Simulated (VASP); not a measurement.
Set up this calculation in VASP 6.6.1, as the native input.

```
Task                    : single point
Functional              : PBEsol
Potentials or basis     : VASP PAW PBE potentials, release 64 (Pa, Si)
Cutoff                  : 520 eV
k mesh                  : 8 × 8 × 8
Occupations             : gaussian, width 0.05 eV
Spin                    : collinear spin
Starting moments        : [0.05, 0.0, 0.0] μB
Dipole correction       : no
k mesh for the DOS      : 12 × 12 × 12
Occupations for the DOS : tetrahedron
Further INCAR settings  : ALGO = Normal; EDIFF = 1e-06; NBANDS = 22
```

The system is PaSi2.

```
Pa Si
1.0
     0.00000    3.22955    3.22955
     3.22955    0.00000    3.22955
     3.22955    3.22955    0.00000
Pa Si
1 2
Direct
  0.00000 0.00000 0.00000
  0.25000 0.25000 0.25000
  0.75000 0.75000 0.75000
```

The input as run:

POSCAR

```
PaSi2
1.0
    0.0000000000      3.2295462442      3.2295462442
    3.2295462442      0.0000000000      3.2295462442
    3.2295462442      3.2295462442      0.0000000000
Pa Si
1 2
Direct
    0.0000000000      0.0000000000      0.0000000000
    0.2500000000      0.2500000000      0.2500000000
    0.7500000000      0.7500000000      0.7500000000
```

INCAR.step1

```
SYSTEM = PaSi2
  PREC = Accurate
  ENCUT = 520
  EDIFF = 1E-6
  ISMEAR = 0
  SIGMA = 0.05
  LREAL = .False.
  LASPH = .True.
  NELM = 150
  ALGO = Normal
  ISIF = 2
  LWAVE = .False.
  LCHARG = .True.
  ISPIN = 2
  MAGMOM = 0.05 0 0
  LMAXMIX = 6
  GGA = PS
  NBANDS = 22
```

KPOINTS.step1

```
regular mesh
0
Gamma
  8 8 8
  0 0 0
```

INCAR.step2

```
SYSTEM = PaSi2
  PREC = Accurate
  ENCUT = 520
  EDIFF = 1E-6
  ISMEAR = -5
  SIGMA = 0.05
  LREAL = .False.
  LASPH = .True.
  NELM = 150
  ALGO = Normal
  ISIF = 2
  LWAVE = .False.
  LCHARG = .False.
  ISPIN = 2
  MAGMOM = 0.05 0 0
  LORBIT = 11
  LMAXMIX = 6
  GGA = PS
  NBANDS = 22
  NEDOS = 1001
  ICHARG = 11
```

KPOINTS.step2

```
regular mesh
0
Gamma
  12 12 12
  0 0 0
```

Potentials or basis: VASP PAW PBE potentials, release 64 (Pa, Si).

Command:

```console
$ cat potpaw_PBE.64/Pa/POTCAR potpaw_PBE.64/Si/POTCAR > POTCAR
$ cp INCAR.step1 INCAR
$ cp KPOINTS.step1 KPOINTS
$ mpirun -np 1 vasp_std > vasp.out
$ cp INCAR.step2 INCAR
$ cp KPOINTS.step2 KPOINTS
$ mpirun -np 1 vasp_std > vasp.out
```

It gave:

```json
{"Net moment": "0.00 μB per cell", "Valence electrons inside the program's atomic spheres": "Pa 10.92; Si 1.67"}
```

It took 110 s on 1 thread of Intel(R) Xeon(R) Platinum 8488C (Sapphire Rapids) (shared host), peak memory 0.35 GiB.
